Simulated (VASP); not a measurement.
# Si8O in VASP: single point with PBE+D3(BJ)

Aim: the single point of Si8O with PBE+D3(BJ).

Program: VASP 6.6.1. These are calculated values, not measurements. Logs are shortened: lines on timing, memory, paths and dates and some standing lists are left out, and cuts for length are marked.

## Step 1: The cell of the first run

The cell holds a slab with vacuum, 9 atoms: a = 3.816 Å, b = 6.313 Å, c = 21.332 Å, α = 90.00°, β = 90.00°, γ = 90.00°.

## Step 2: Single point, PBE+D3(BJ), collinear spin, ferromagnetic start

The input, INCAR:

```
SYSTEM = Si8O
ALGO = Normal
DIPOL = 0.5 0.5 0.311
EDIFF = 1E-7
ENCUT = 520
GGA = PE
IDIPOL = 3
ISIF = 2
ISMEAR = 0
ISPIN = 2
IVDW = 12
LASPH = .TRUE.
LCHARG = .TRUE.
LDIPOL = .TRUE.
LELF = .TRUE.
LORBIT = 11
LREAL = .FALSE.
LVACPOTAV = .TRUE.
LVHAR = .TRUE.
LWAVE = .FALSE.
MAGMOM = 0 0 0 0 0 0 0 0 2
NBANDS = 33
NELM = 150
PREC = Accurate
SIGMA = 0.05
```

The input, KPOINTS:

```
k-points
0
G
  7 4 1
  0 0 0
```

The input, POSCAR:

```
Si8O
1.0
    3.8155170209      0.0000000000      0.0000000000
    0.0000000000      6.3129357835      0.0000000000
    0.0000000000      0.0000000000     21.3318711348
Si O
8 1
Direct
    0.0000000000      0.9369021389      0.1875128522
    0.0000000000      0.5630978611      0.1875128522
    0.5000000000      0.4369021389      0.2391466205
    0.5000000000      0.0630978611      0.2391466205
    0.5000000000      0.9332664455      0.3430438269
    0.5000000000      0.5667335545      0.3430438269
    0.0000000000      0.4266292811      0.3858954089
    0.0000000000      0.0733707189      0.3858954089
    0.5000000000      0.5932959478      0.4890274777
```

Potentials or basis: VASP PAW PBE potentials, release 64 (Si, O).

Run with:

```bash
$ cat potpaw_PBE.64/Si/POTCAR potpaw_PBE.64/O/POTCAR > POTCAR
$ mpirun -np 1 vasp_std > vasp.out
```

OUTCAR:

```text
SYSTEM = Si8O
   EDIFF = 1E-7
   ENCUT = 520
   GGA = PE
   ISIF = 2
   ISMEAR = 0
   ISPIN = 2
   IVDW = 12
   LASPH = .TRUE.
   LORBIT = 11
   LREAL = .FALSE.
   NELM = 150
   PREC = Accurate
 IVDW          = 12

 ion  position               nearest neighbor table
   1  0.000  0.937  0.188-   4 2.34   4 2.34   2 2.36
   2  0.000  0.563  0.188-   3 2.34   3 2.34   1 2.36
   3  0.500  0.437  0.239-   2 2.34   2 2.34   4 2.36   6 2.36
   4  0.500  0.063  0.239-   1 2.34   1 2.34   3 2.36   5 2.36
   5  0.500  0.933  0.343-   8 2.29   8 2.29   6 2.31   4 2.36
   6  0.500  0.567  0.343-   7 2.29   7 2.29   5 2.31   3 2.36
   7  0.000  0.427  0.386-   8 2.23   6 2.29   6 2.29
   8  0.000  0.073  0.386-   7 2.23   5 2.29   5 2.29
   9  0.500  0.593  0.489-

  LATTYP: Found a simple orthorhombic cell.
 ALAT       =     3.8155170209
 B/A-ratio  =     1.6545426869
 C/A-ratio  =     5.5908205934

  Lattice vectors:

 A1 = (   3.8155170209,   0.0000000000,   0.0000000000)
 A2 = (   0.0000000000,   6.3129357835,   0.0000000000)
 A3 = (   0.0000000000,   0.0000000000,  21.3318711348)

Analysis of symmetry for initial positions (statically):
=====================================================================
 Subroutine PRICEL returns:
 Original cell was already a primitive cell.

 Routine SETGRP: Setting up the symmetry group for a
 simple orthorhombic supercell.

 Subroutine GETGRP returns: Found  2 space group operations
 (whereof  2 operations were pure point group operations)
 out of a pool of  8 trial point group operations.

The static configuration has the point symmetry C_1h.

Analysis of symmetry for dynamics (positions and initial velocities):
=====================================================================
 Subroutine PRICEL returns:
 Original cell was already a primitive cell.

 Routine SETGRP: Setting up the symmetry group for a
 simple orthorhombic supercell.

 Subroutine GETGRP returns: Found  2 space group operations
 (whereof  2 operations were pure point group operations)
 out of a pool of  8 trial point group operations.

The dynamic configuration has the point symmetry C_1h.

Analysis of structural, dynamic, and magnetic symmetry:
=====================================================================
 Subroutine PRICEL returns:
 Original cell was already a primitive cell.

 Routine SETGRP: Setting up the symmetry group for a
 simple orthorhombic supercell.

 Subroutine GETGRP returns: Found  2 space group operations
[... 154 lines left out ...]
  energy without entropy =      -42.03714109  energy(sigma->0) =      -42.04497759

 E-fermi :  -2.1113     XC(G=0):  -3.8862

 val. band max:       -2.1118952327   @ k =   0.2857   0.5000   0.0000
 cond. band min:      -2.1095162015   @ k =   0.4286   0.5000   0.0000
 fundamental gap:      0.0023790312
 Fermi energy:        -2.1112688113

 spin component 1

 k-point     1 :       0.0000    0.0000    0.0000
  band No.  band energies     occupation
      1     -19.2266      1.00000
      2     -13.7353      1.00000
      3     -12.4113      1.00000
      4     -11.3594      1.00000
      5      -9.9563      1.00000
      6      -9.3548      1.00000
[... 397 lines left out ...]
     30       2.8584      0.00000
     31       3.0820      0.00000
 Fermi energy:        -2.1112688113

 spin component 2

 k-point     1 :       0.0000    0.0000    0.0000
  band No.  band energies     occupation
      1     -16.7641      1.00000
      2     -13.7217      1.00000
      3     -12.4084      1.00000
      4     -11.3597      1.00000
      5      -9.9602      1.00000
      6      -9.3332      1.00000
[... 397 lines left out ...]
     30       2.8753      0.00000
     31       3.0906      0.00000
 [bands above 31 left out]

------------------------ aborting loop because EDIFF is reached ----------------------------------------

 Edisp (eV)   -2.18223

 E8    (eV) :    -0.9373

  FORCE on cell =-STRESS in cart. coord.  units (eV):
  Direction    XX          YY          ZZ          XY          YZ          ZX
  --------------------------------------------------------------------------------------
  -------------------------------------------------------------------------------------
  Total       0.18032    -1.06287    -3.42415     0.00000    -0.77944     0.00000
  in kB       0.56227    -3.31420   -10.67703     0.00000    -2.43042     0.00000
  external pressure =       -4.48 kB  Pullay stress =        0.00 kB

 VOLUME and BASIS-vectors are now :
 -----------------------------------------------------------------------------
  energy-cutoff  :      520.00
  volume of cell :      513.82
      direct lattice vectors                 reciprocal lattice vectors
     3.815517021  0.000000000  0.000000000     0.262087679  0.000000000  0.000000000
     0.000000000  6.312935784  0.000000000     0.000000000  0.158404906  0.000000000
     0.000000000  0.000000000 21.331871135     0.000000000  0.000000000  0.046878213

 POSITION                                       TOTAL-FORCE (eV/Angst)
 -----------------------------------------------------------------------------------
      0.00000      5.91460      4.00000         0.000000     -0.653875      0.522897
      0.00000      3.55480      4.00000         0.000000      0.668449      0.621788
      1.90776      2.75814      5.10144         0.000000     -0.027286     -0.629824
      1.90776      0.39833      5.10144         0.000000      0.058837     -0.667260
      1.90776      5.89165      7.31777         0.000000     -0.033939      0.170620
      1.90776      3.57775      7.31777         0.000000      0.038523      0.183050
      0.00000      2.69328      8.23187         0.000000      0.608850      0.737549
      0.00000      0.46318      8.23187         0.000000     -0.380136      0.097949
      1.90776      3.74544     10.43187         0.000000     -0.279423     -1.036769
 -----------------------------------------------------------------------------------
    total drift:                                0.000000     -0.000079      0.000167

  FREE ENERGIE OF THE ION-ELECTRON SYSTEM (eV)
  ---------------------------------------------------
  free  energy   TOTEN  =       -44.2350404933 eV

  energy  without entropy=      -44.2193674848  energy(sigma->0) =      -44.22720399

 vacuum level on the upper side and lower side of the slab         4.897         2.645

 total charge

# of ion       s       p       d       tot
------------------------------------------
    1        0.791   0.850   0.000   1.642
    2        0.793   0.849   0.000   1.642
    3        0.762   0.912   0.000   1.673
    4        0.764   0.905   0.000   1.669
    5        0.760   0.941   0.000   1.700
    6        0.761   0.933   0.000   1.694
    7        0.784   0.871   0.000   1.656
    8        0.790   0.896   0.000   1.686
    9        1.614   3.007   0.000   4.621
--------------------------------------------------
tot          7.819  10.164   0.000  17.983

 magnetization (x)

# of ion       s       p       d       tot
------------------------------------------
    1       -0.011  -0.040   0.000  -0.051
    2       -0.001   0.018   0.000   0.017
    3       -0.003  -0.005   0.000  -0.008
    4        0.002   0.001   0.000   0.003
    5       -0.003  -0.005   0.000  -0.008
    6        0.000   0.009   0.000   0.009
    7       -0.002  -0.031   0.000  -0.033
    8        0.007   0.060   0.000   0.067
    9        0.012   1.191   0.000   1.204
--------------------------------------------------
tot          0.002   1.198   0.000   1.200
```

stdout:

```text
POSCAR found type information on POSCAR SiO
 POSCAR found :  2 types and       9 ions
 scaLAPACK will be used
 LDA part: xc-table for (Slater+PW92), standard interpolation
 POSCAR, INCAR and KPOINTS ok, starting setup
 FFT: planning ... GRIDC
 FFT: planning ... GRID_SOFT
 FFT: planning ... GRID
 WAVECAR not read
 entering main loop
 -----------------------------------------------------------------------------
|                                                                             |
|           W    W    AA    RRRRR   N    N  II  N    N   GGGG   !!!           |
|           W    W   A  A   R    R  NN   N  II  NN   N  G    G  !!!           |
|           W    W  A    A  R    R  N N  N  II  N N  N  G       !!!           |
|           W WW W  AAAAAA  RRRRR   N  N N  II  N  N N  G  GGG   !            |
|           WW  WW  A    A  R   R   N   NN  II  N   NN  G    G                |
|           W    W  A    A  R    R  N    N  II  N    N   GGGG   !!!           |
|                                                                             |
|     Did not find any points to average over, which means that no vacuum     |
|     field-free region was found. Please increase the size of  your cell     |
|     in the dimension of the dipole correction to obtain accurate            |
|     workfunction values.                                                    |
|                                                                             |
 -----------------------------------------------------------------------------
```

It took 32 min on 1 thread of Intel Xeon 8259CL, shared host; peak memory 0.84 GiB.

What came out:

- Free energy: -44.2350 eV
- Largest force: 1.074 eV/Å
- Net moment: 1.49 μB per cell
- Site moments: Si -0.05, +0.02, -0.01, +0.00, +0.01, -0.03, +0.07 (each value once); O +1.20 μB
- Valence electrons inside the program's atomic spheres: Si 1.64, 1.67, 1.70, 1.69, 1.66 (each value once); O 4.62
- Dispersion energy per atom: -0.242 eV

Forces in eV/Å, atoms in the order of the input:
```
Si   0.000 -0.654  0.523
Si   0.000  0.668  0.622
Si   0.000 -0.027 -0.630
Si   0.000  0.059 -0.667
Si   0.000 -0.034  0.171
Si   0.000  0.039  0.183
Si   0.000  0.609  0.738
Si   0.000 -0.380  0.098
O    0.000 -0.279 -1.037
```
